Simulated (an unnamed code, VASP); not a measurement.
## Two plane-wave programs on C

```
C
1.0
     1.22656    0.70815    6.89600
    -1.22656    0.70815    6.89600
     0.00000   -1.41631    6.89600
C
4
Direct
  0.91829 0.91829 0.91829
  0.25161 0.25161 0.25161
  0.74839 0.74839 0.74839
  0.08171 0.08171 0.08171
```

Alike in both runs: functional r2SCAN; dispersion D4; k mesh 12 × 12 × 12; no spin polarisation.

The unnamed code relaxed the structure, and its values are those at the end. VASP's run is a single point on that final structure, the one shown.

```csv
,VASP,unnamed code
version,VASP 6.6.1,unnamed code
potentials or method,"VASP PAW PBE potentials, release 64 (C), cutoff 520 eV","plane waves, PAW"
occupations,"methfessel-paxton of order 1, width 0.042 eV",cold
valence electrons in the cell,16,16
```

|  | VASP | unnamed code | unnamed code less VASP |
| --- | --- | --- | --- |
| pressure (GPa) | 0.7 | 0.0 | -0.66 |

VASP's potentials were made for PBE, not for r2SCAN. The unnamed code's warnings: smearing energy in gap.
